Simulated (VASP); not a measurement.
# Ni: single point with BLYP

The system is Ni.

```
CELL_PARAMETERS angstrom
4.53696 0.00000 0.00000
0.00000 4.53696 0.00000
0.00000 0.00000 4.53696
ATOMIC_POSITIONS crystal
Ni 0.00000 0.00000 0.00000
Ni 0.50000 0.50000 0.50000
Ni 0.25000 0.00000 0.50000
Ni 0.75000 0.00000 0.50000
Ni 0.50000 0.25000 0.00000
Ni 0.50000 0.75000 0.00000
Ni 0.00000 0.50000 0.25000
Ni 0.00000 0.50000 0.75000
```

```json
{
 "Program": "VASP 6.6.1",
 "Task": "single point",
 "Functional": "BLYP",
 "Potentials or basis": "VASP PAW PBE potentials, release 64 (Ni)",
 "Cutoff": "520 eV",
 "k mesh": "8 × 8 × 8",
 "Occupations": "fermi-dirac, width 0.1 eV",
 "Spin": "no spin polarisation",
 "Dipole correction": "no",
 "Further INCAR settings": "ALGO = Normal; EDIFF = 1e-07; NBANDS = 50"
}
```

```json
{
 "Pressure": "0.2 GPa",
 "Band gap on the k mesh": "zero (bands 40 and 41 overlap by 0.15 eV)"
}
```

Levels at points of the mesh, in eV from the Fermi level:
| k point | band 38 | band 39 | band 40 | band 41 | band 42 | band 43 | band 44 | band 45 |
| --- | --- | --- | --- | --- | --- | --- | --- | --- |
| (0.00, 0.00, 0.00) | -0.18 | -0.01 | -0.01 | -0.01 | 1.48 | 1.48 | 1.48 | 2.82 |
| (0.50, 0.00, 0.00) | -0.32 | -0.02 | -0.02 | 0.22 | 0.22 | 2.25 | 2.25 | 2.65 |
| (0.50, 0.50, 0.00) | -0.13 | -0.13 | -0.12 | 0.03 | 0.10 | 0.10 | 0.28 | 2.52 |
| (0.50, 0.50, 0.50) | -0.26 | -0.26 | -0.26 | 0.61 | 0.61 | 0.61 | 0.61 | 0.61 |

It took 4.7 min on 1 thread of Intel Xeon 8259CL (shared host), peak memory 0.27 GiB.

Caveat: the PAW data sets were made with another functional, which shifts forces and pressure a little; the run has no spin polarisation. Spin polarisation is off, so any magnetic state and its effect on volume and gap are missing.
